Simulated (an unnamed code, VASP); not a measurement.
# CoO: VASP beside the unnamed code

The input INCAR:

```
SYSTEM = CoO
  PREC = Accurate
  ENCUT = 520
  EDIFF = 1E-8
  ISMEAR = -1
  SIGMA = 0.05
  LREAL = .FALSE.
  LASPH = .TRUE.
  NELM = 150
  ALGO = Normal
  ISIF = 2
  LWAVE = .FALSE.
  LCHARG = .FALSE.
  ISPIN = 2
  MAGMOM = 2 0
  LORBIT = 11
  LMAXMIX = 4
  GGA = PS
  LEFG = .TRUE.
  NBANDS = 18
```

Contents of KPOINTS:

```
regular mesh
0
G
  16 16 16
  0 0 0
```

POSCAR

```
CoO
1.0
    0.0213150000      2.1421575000      2.1421575000
    2.1421575000      0.0213150000      2.1421575000
    2.1421575000      2.1421575000      0.0213150000
Co O
1 1
Direct
    0.0000000000      0.0000000000      0.0000000000
    0.5000000000      0.5000000000      0.5000000000
```

Input for the unnamed code:

```yaml
crystal:
  lattice:
    - [0.021315, 2.1421575, 2.1421575]
    - [2.1421575, 0.021315, 2.1421575]
    - [2.1421575, 2.1421575, 0.021315]
  atoms:
    - { symbol: Co, position: [0.0, 0.0, 0.0], spin: 2.0 }
    - { symbol: O, position: [0.5, 0.5, 0.5] }
magnetization:
  spin_polarized: true
kpoints:
  mp_grid: { grid: [16, 16, 16] }
scf:
  occupations: { method: fermi_dirac, width: 0.05 }
hamiltonian:
  xc: pbesol
  pseudopotentials: { kind: all_electron, datasets: crystal }
output:
  forces: true
  stress: true
  eigenvalues: true
  efg: { contact_densities: true }
```

Change from the starting cell: equal xy, yz and zx shear strains of +1 %, crystal datasets.

Alike in both runs: task electric field gradients; functional PBEsol; k mesh 16 × 16 × 16; occupations fermi-dirac, width 0.05 eV; collinear spin.

|  | VASP | unnamed code |
| --- | --- | --- |
| version | VASP 6.6.1 | unnamed code |
| potentials or method | VASP PAW PBE potentials, release 64 (Co, O), cutoff 520 eV | all-electron PAW with datasets made for the crystal, scalar-relativistic |

VASP gave:

* pressure (GPa): -11.2
* traceless stress, the component that is largest in VASP (GPa): 0.18
* net moment per atom (μB): 1.47
* size of the moment on the site where the two differ most (μB): 2.57
* size of Vzz on the site where it differs most (V/Å²): 3.0

What did the unnamed code give for the same quantities?

Pressure (GPa): -10.8; traceless stress, the component that is largest in VASP (GPa): 0.21; net moment per atom (μB): 1.48; size of the moment on the site where the two differ most (μB): 2.51; size of Vzz on the site where it differs most (V/Å²): 2.8.

VASP's potentials were made for PBE, not for PBEsol. Site moments also hang on the region over which each program counts them. The unnamed code ran all-electron here, and VASP with PAW potentials.

How long it took:

|  | VASP | unnamed code |
| --- | --- | --- |
| wall time | not given | 80 s |
| run on | 1 core | 1 thread |
| processor | Intel Xeon Platinum 8259CL (Skylake/Cascade Lake) | Intel Xeon 6975P-C (Granite Rapids) |
| launch command | `mpirun -np 1 vasp_std > vasp.out` | `dft run input.yaml --threads 1 --pin off --max-ram 3072MiB --backend cpu --events-out ev --progress --plain --runs-dir out` |

Each time is that of a single run on a shared host, so it is rough. A run may also have computed things that aren't shown. The unnamed code was a development build.
